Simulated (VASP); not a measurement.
# MgO (P6_3/mmc) in VASP: settings compared

MgO is run at these levels: r2SCAN, PBE; tasks: G0W0 quasiparticle levels.

Program: VASP 6.6.1. These are calculated values, not measurements. Logs are shortened: lines on timing, memory, paths and dates and some standing lists are left out, and cuts for length are marked.

**1. The cell of the first run**

The structure is hexagonal, space group P6_3/mmc (No. 194). Conventional cell: a = 3.484 Å, b = 3.484 Å, c = 4.185 Å, α = 90.00°, β = 90.00°, γ = 120.00°. Within 2.7 Å of Mg (site symmetry -6m2) lie 5 O at 2.01 to 2.09 Å. Within 2.7 Å of O (site symmetry -6m2) lie 5 Mg at 2.01 to 2.09 Å.

**2. G0W0 quasiparticle levels, r2SCAN**

The input, POSCAR:

```
MgO
1.0
    3.4840796111      0.0000000000      0.0000000000
   -1.7420398056      3.0173014520      0.0000000000
    0.0000000000      0.0000000000      4.1853171324
Mg O
2 2
Direct
    0.6666666667      0.3333333333      0.7500000000
    0.3333333333      0.6666666667      0.2500000000
    0.6666666667      0.3333333333      0.2500000000
    0.3333333333      0.6666666667      0.7500000000
```

The input, INCAR.step1:

```
  ALGO = Normal
  EDIFF = 1E-8
  ENCUT = 500
  ISMEAR = 0
  LASPH = T
  LCHARG = F
  LMIXTAU = T
  LREAL = F
  LWAVE = T
  METAGGA = R2SCAN
  NELM = 100
  PREC = Accurate
  SIGMA = 0.01
```

The input, INCAR.step2:

```
  ALGO = Exact
  EDIFF = 1E-8
  ENCUT = 500
  ISMEAR = 0
  ISTART = 1
  LASPH = T
  LCHARG = F
  LMIXTAU = T
  LOPTICS = T
  LREAL = F
  LWAVE = T
  METAGGA = R2SCAN
  NBANDS = 173
  NELM = 1
  PREC = Accurate
  SIGMA = 0.01
```

The input, INCAR.step3:

```
  ALGO = EVGW0
  EDIFF = 1E-8
  ENCUT = 500
  ENCUTGW = 140.0
  ISMEAR = 0
  ISTART = 1
  LASPH = T
  LCHARG = F
  LMIXTAU = T
  LREAL = F
  LWAVE = F
  METAGGA = R2SCAN
  NBANDS = 173
  NBANDSGW = 16
  NELMGW = 1
  NOMEGA = 96
  OMEGAMAX = 30
  PREC = Accurate
  PRECFOCK = Fast
  SIGMA = 0.01
```

The input, KPOINTS:

```
k-points
0
Gamma
  6 6 4
```

Potentials or basis: VASP PAW PBE potentials, release 64 (Mg_GW, O_GW).

On the command line:

```sh
$ cat potpaw_PBE.64/Mg_GW/POTCAR potpaw_PBE.64/O_GW/POTCAR > POTCAR
$ cp INCAR.step1 INCAR
$ mpirun -np 1 vasp_std > vasp.out
$ cp INCAR.step2 INCAR
$ mpirun -np 1 vasp_std > vasp.out
$ cp INCAR.step3 INCAR
$ mpirun -np 1 vasp_std > vasp.out
```

OUTCAR:

```text
EDIFF = 1E-8
   ENCUT = 500
   ENCUTGW = 140.0
   ISMEAR = 0
   ISTART = 1
   LASPH = T
   LREAL = F
   METAGGA = R2SCAN
   NELMGW = 1
   PREC = Accurate
   PRECFOCK = Fast

 ion  position               nearest neighbor table
   1  0.667  0.333  0.750-   4 2.01   4 2.01   4 2.01   3 2.09   3 2.09
   2  0.333  0.667  0.250-   3 2.01   3 2.01   3 2.01   4 2.09   4 2.09
   3  0.667  0.333  0.250-   2 2.01   2 2.01   2 2.01   1 2.09   1 2.09
   4  0.333  0.667  0.750-   1 2.01   1 2.01   1 2.01   2 2.09   2 2.09

  LATTYP: Found a hexagonal cell.
 ALAT       =     3.4840796111
 C/A-ratio  =     1.2012690867

  Lattice vectors:

 A1 = (   3.4840796111,   0.0000000000,   0.0000000000)
 A2 = (  -1.7420398056,   3.0173014520,   0.0000000000)
 A3 = (   0.0000000000,   0.0000000000,   4.1853171324)

Analysis of symmetry for initial positions (statically):
=====================================================================
 Subroutine PRICEL returns:
 Original cell was already a primitive cell.

 Routine SETGRP: Setting up the symmetry group for a
 hexagonal supercell.

 Subroutine GETGRP returns: Found 24 space group operations
 (whereof 12 operations were pure point group operations)
 out of a pool of 24 trial point group operations.

The static configuration has the point symmetry D_3d.
 The point group associated with its full space group is D_6h.

Analysis of symmetry for dynamics (positions and initial velocities):
=====================================================================
 Subroutine PRICEL returns:
 Original cell was already a primitive cell.

 Routine SETGRP: Setting up the symmetry group for a
 hexagonal supercell.

 Subroutine GETGRP returns: Found 24 space group operations
 (whereof 12 operations were pure point group operations)
 out of a pool of 24 trial point group operations.

The dynamic configuration has the point symmetry D_3d.
 The point group associated with its full space group is D_6h.

 Subroutine INISYM returns: Found 24 space group operations
 (whereof 12 operations are pure point group operations),
 and found     1 'primitive' translations

----------------------------------------------------------------------------------------

                                     Primitive cell

  volume of cell :      43.9982

  direct lattice vectors                    reciprocal lattice vectors
     3.484079611  0.000000000  0.000000000     0.287019848  0.165710986  0.000000000
    -1.742039806  3.017301452  0.000000000     0.000000000  0.331421973  0.000000000
     0.000000000  0.000000000  4.185317132     0.000000000  0.000000000  0.238930520

  length of vectors
     3.484079611  3.484079611  4.185317132     0.331421973  0.331421973  0.238930520

  position of ions in fractional coordinates (direct lattice)
     0.666666667  0.333333333  0.750000000
     0.333333333  0.666666667  0.250000000
     0.666666667  0.333333333  0.250000000
     0.333333333  0.666666667  0.750000000

  ion indices of the primitive-cell ions
   primitive index   ion index
                 1           1
                 2           2
                 3           3
                 4           4

----------------------------------------------------------------------------------------

 KPOINTS: k-points

Automatic generation of k-mesh.
 Grid dimensions read from file:
 generate k-points for:    6    6    4

 Generating k-lattice:

  Cartesian coordinates                     Fractional coordinates (reciprocal lattice)
     0.047836641  0.027618498  0.000000000     0.166666667  0.000000000  0.000000000
     0.000000000  0.055236995  0.000000000     0.000000000  0.166666667  0.000000000
     0.000000000  0.000000000  0.059732630     0.000000000  0.000000000  0.250000000

  Length of vectors
     0.055236995  0.055236995  0.059732630

  Shift w.r.t. Gamma in fractional coordinates (k-lattice)
     0.000000000  0.000000000  0.000000000

 Subroutine IBZKPT returns following result:
 ===========================================

 Found     21 irreducible k-points:

 Following reciprocal coordinates:
            Coordinates               Weight
  0.000000  0.000000  0.000000      1.000000
  0.166667 -0.000000  0.000000      6.000000
  0.333333  0.000000  0.000000      6.000000
  0.500000  0.000000  0.000000      3.000000
  0.166667  0.166667  0.000000      6.000000
  0.333333  0.166667  0.000000     12.000000
[... 13 lines left out ...]
  0.333333  0.166667  0.500000     12.000000
  0.333333  0.333333  0.500000      2.000000
   k-points           NKPTS =     21   k-points in BZ     NKDIM =    144   number of bands    NBANDS=    173
   number of dos      NEDOS =    301   number of ions     NIONS =      4
   total plane-waves  NPLWV =  25088
   dimension x,y,z NGX =    28 NGY =   28 NGZ =   32
   dimension x,y,z NGXF=    56 NGYF=   56 NGZF=   64
   ions per type =               2   2
   NGX,Y,Z   is equivalent  to a cutoff of  13.36, 13.36, 12.71 a.u.
   NGXF,Y,Z  is equivalent  to a cutoff of  26.72, 26.72, 25.42 a.u.
 SYSTEM =  unknown system
   PREC   = accura    normal or accurate (medium, high low for compatibility)
   ISTART =      1    job   : 0-new  1-cont  2-samecut
   ICHARG =      0    charge: 1-file 2-atom 10-const
   ISPIN  =      1    spin polarized calculation?
   LNONCOLLINEAR =      F non collinear calculations
   LSORBIT =      F    spin-orbit coupling
   LASPH  =      T    aspherical Exc in radial PAW
   ENCUT  =  500.0 eV  36.75 Ry    6.06 a.u.   6.35  6.35  7.63*2*pi/ulx,y,z
   NELM   =     60;   NELMIN=  2; NELMDL=  0     # of ELM steps
   EDIFF  = 0.1E-07   stopping-criterion for ELM
   LREAL  =      F    real-space projection
   EDIFFG = 0.1E-06   stopping-criterion for IOM
   NSW    =      0    number of steps for IOM
   IBRION =     -1    ionic relax: 0-MD 1-quasi-New 2-CG
   NFREE  =      0    steps in history (QN), initial steepest desc. (CG)
   ISIF   =      0    stress and relaxation
   ISYM   =      3    0-nonsym 1-usesym 2-fastsym
   POTIM  = 0.5000    time-step for ionic-motion
   TEBEG  =    0.0;   TEEND  =   0.0 temperature during run
   PSTRESS=    0.0 pullay stress
   NELECT =      16.0000    total number of electrons
   NUPDOWN=      -1.0000    fix difference up-down
   EMIN   =  10.00;   EMAX   =-10.00  energy-range for DOS
   EFERMI =   0.00;   METHOD = LEGACY
   ISMEAR =     0;   SIGMA  =   0.01  broadening in eV -4-tet -1-fermi 0-gaus
   EFERMI_NEDOS =   21; number of points for ismear=-14 and -15
   IALGO  =     38    algorithm
   IMIX   =      4    mixing-type and parameters
     AMIX     =   0.40;   BMIX     =  1.00
     AMIX_MAG =   1.60;   BMIX_MAG =  1.00
  volume/ion in A,a.u.               =      11.00        74.23
  Fermi-wavevector in a.u.,A,eV,Ry     =   1.168521  2.208184 18.577950  1.365441
  Thomas-Fermi vector in A             =   2.305006
   LORBIT       =      0    0 simple, 1 ext, 2 COOP (PROOUT), +10 PAW based schemes
   METAGGA = R2SCAN    functional components
   LHFCALC =     T    Hartree Fock is set to
   PRECFOCK=fast      Normal, Fast or Accurate (Low or Medium for compatibility)
   ENCUT4O =  -1.0   cutoff for four orbital integrals eV
   NKREDX  =     1    reduce k-point grid by
   NKREDY  =     1    reduce k-point grid by
   NKREDZ  =     1    reduce k-point grid by
   AEXX    =    1.0000 exact exchange contribution
   HFSCREEN=    0.0000 screening length (either q_TF or 0.3 A-1)
   HFSCREENC=   0.0000 screening length for correlation (either q_TF or 0.3 A-1)
   ENCUTFOCK=  -1.0 apply spherical cutoff to Coloumb kernel
   IVDW    =     0    specifies the selected vdW correction
   LEPSILON=     F    determine dielectric tensor
   LRPA    =     F    only Hartree local field effects (RPA)
   LRPAFORCE           =     F    calculate RPA forces
   ENCUTGW             = 140.0    cutoff for response function in eV
   ENCUTGWSOFT         = 112.0    soft cutoff for Coulomb kernel in GW response function in eV
   ENCUTLF             =  -1.0    cutoff for local field effects
   NELMGW              =     1    number of iterations in solving QP/BSE equation
   NELMHF              =     1    number of iterations in the inner HF iteration
   NKREDLFX            =     1    NKREDLFY  =   1   NKREDLFZ  =   1
 non-spin polarized calculation
 Gauss-broadening in eV      SIGMA  =   0.01
  energy-cutoff  :      500.00
  volume of cell :       44.00
 maximum number of plane-waves:      1132
 NGX is ok and might be reduce to    28
   NGX = 13   NGY = 13   NGZ = 15
 maximum number of plane-waves:       176
 NGX is ok and might be reduce to    14

 QP shifts <psi_nk| G(iteration)W_0 |psi_nk>: iteration 1
 for sc-GW calculations column KS-energies equals QP-energies in previous step
 and V_xc(KS)=  KS-energies - (<T + V_ion + V_H > + <T+V_H+V_ion>^1  + <V_x>^1)

 k-point   1 :       0.0000    0.0000    0.0000
  band No.  KS-energies  QP-energies   sigma(KS)   V_xc(KS)     V^pw_x(r,r')   Z            occupation Imag(sigma)

      1     -16.3141     -17.6808     -21.9831     -20.0927     -30.3645       0.7230       2.0000       1.1309
      2     -14.9513     -16.0989     -23.2133     -21.5776     -31.5633       0.7017       2.0000       0.9378
      3      -2.0969      -3.6704     -18.3623     -16.3025     -22.3830       0.7639       2.0000       0.1184
      4      -0.1813      -1.4666     -20.1736     -18.5163     -24.0437       0.7756       2.0000       0.0849
      5      -0.1813      -1.4666     -20.1736     -18.5163     -24.0437       0.7756       2.0000       0.0849
      6       0.7498      -0.3868     -20.7360     -19.2858     -24.4413       0.7837       2.0000       0.0729
[... 8 lines left out ...]
     15      18.3128      19.3073      -7.2003      -8.3886      -3.0878       0.8370       0.0000      -0.1182
     16      18.3615      19.4891      -7.5124      -8.8811      -3.3011       0.8239       0.0000      -0.1189

 k-point   2 :       0.1667   -0.0000    0.0000
  band No.  KS-energies  QP-energies   sigma(KS)   V_xc(KS)     V^pw_x(r,r')   Z            occupation Imag(sigma)

      1     -16.1843     -17.5362     -22.1019     -20.2352     -30.4800       0.7242       2.0000       1.1152
      2     -14.9767     -16.1336     -23.2064     -21.5638     -31.5555       0.7043       2.0000       0.9415
      3      -1.8802      -3.4293     -18.5183     -16.4937     -22.5150       0.7651       2.0000       0.1142
      4      -0.6165      -1.9819     -19.3737     -17.6132     -23.1610       0.7756       2.0000       0.0899
      5      -0.3755      -1.6978     -19.9086     -18.2035     -23.7685       0.7754       2.0000       0.0873
      6       0.2474      -0.9811     -19.8028     -18.2355     -23.4058       0.7839       2.0000       0.0765
[... 8 lines left out ...]
     15      17.2897      18.3620      -7.4948      -8.7913      -3.3563       0.8271       0.0000      -0.1356
     16      17.4904      18.5670      -7.9943      -9.2972      -3.8361       0.8263       0.0000      -0.1322
[... 348 lines left out ...]
      5      -0.4392      -1.8213     -19.2561     -17.4811     -22.9842       0.7786       2.0000       0.0873
      6      -0.4392      -1.8213     -19.2561     -17.4811     -22.9842       0.7786       2.0000       0.0873
[... 8 lines left out ...]
     15      18.7247      19.7021      -7.1803      -8.3618      -2.9555       0.8272       0.0000      -0.1638
     16      18.7247      19.7021      -7.1803      -8.3618      -2.9555       0.8272       0.0000      -0.1638

 k-point  21 :       0.3333    0.3333    0.5000
  band No.  KS-energies  QP-energies   sigma(KS)   V_xc(KS)     V^pw_x(r,r')   Z            occupation Imag(sigma)

      1     -15.3293     -16.5638     -22.9385     -21.2212     -31.2941       0.7188       2.0000       0.9948
      2     -15.3293     -16.5638     -22.9385     -21.2212     -31.2941       0.7188       2.0000       0.9948
      3      -2.0147      -3.5414     -18.3637     -16.3671     -22.3331       0.7646       2.0000       0.1177
      4      -2.0147      -3.5414     -18.3637     -16.3671     -22.3331       0.7646       2.0000       0.1177
      5      -0.9155      -2.3935     -18.4569     -16.5546     -22.1294       0.7770       2.0000       0.0935
      6      -0.9155      -2.3935     -18.4569     -16.5546     -22.1294       0.7770       2.0000       0.0935
[... 8 lines left out ...]
     15      20.1859      21.0369      -7.0049      -8.0284      -2.7341       0.8315       0.0000      -0.2115
     16      20.1859      21.0369      -7.0049      -8.0284      -2.7341       0.8315       0.0000      -0.2115
```

Wall time 23 min (1 thread of Intel Xeon 8259CL, shared host); peak memory 0.84 GiB.

Results:

```yaml
Quasiparticle_gap: 6.00 eV
Least_direct_quasiparticle_gap: 6.00 eV
Band_gap_of_the_starting_levels_on_the_mesh: 4.08 eV
Least_direct_gap_of_the_starting_levels_on_the_mesh: 4.08 eV
```

Caveat: the k points lie up to 0.38 Å⁻¹ apart; bands, screening cutoff and mesh are small and nothing is extrapolated, so the quasiparticle values aren't converged.

(Part 1 of 2 ends here.)
